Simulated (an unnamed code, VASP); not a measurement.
Two plane-wave programs on Sr2Hf2W

```
CELL_PARAMETERS angstrom
3.41918 0.00000 0.00000
-1.70959 2.96110 0.00000
0.00000 0.00000 13.67756
ATOMIC_POSITIONS crystal
Sr 0.00000 0.00000 0.01373
Sr 0.33333 0.66667 0.73926
Hf 0.00000 0.00000 0.34217
Hf 0.66667 0.33333 0.52143
W 0.33333 0.66667 0.20140
```

Alike in both runs: functional PBE; k mesh 6 × 6 × 2; occupations gaussian, width 0.1 eV; no spin polarisation.

The unnamed code relaxed the structure, and its values are those at the end. VASP's run is a single point on that final structure, the one shown.

|  | VASP | unnamed code |
| --- | --- | --- |
| version | VASP 6.6.1 | unnamed code |
| potentials or method | VASP PAW PBE potentials, release 64 (Sr_sv, Hf_pv, W_sv) | scalar-relativistic, plane waves, PAW |
| plane-wave cutoff (eV) | 520 | 420 |
| valence electrons in the cell | 54 | 86 |

```csv
,VASP,unnamed code,unnamed code less VASP
gap on the k mesh at the Fermi level (eV),none,none,-
pressure (GPa),-0.2,-0.1,+0.07
rms of the force components (eV/Å),0.022,0.010,-0.0116
```

A gap of «none» marks a metal or a gap that the smearing closes. The functional is the same, so the differences come from potentials, cutoffs and numerics. VASP's potentials hold 54 valence electrons a cell and the unnamed code's 86, so a difference there can come from the potentials and not from the codes.

Neither program's run includes spin-orbit coupling.

Time and hardware:

|  | unnamed code | VASP |
| --- | --- | --- |
| wall time | 84 s | not given |
| run on | 1 thread | 1 core |
| processor | Arm Neoverse V2 | Intel Xeon 6975P-C (Granite Rapids) |
| launch command | `dft run input.yaml --threads 1 --pin off --max-ram 2560MiB --backend cpu --events-out ev --progress --plain --runs-dir out` | `mpirun -np 1 vasp_std > vasp.out` |

Each run was timed once on a host shared with other jobs, which can slow it. The unnamed code's time covers its whole relaxation, of 6 steps. The unnamed code was a development build.
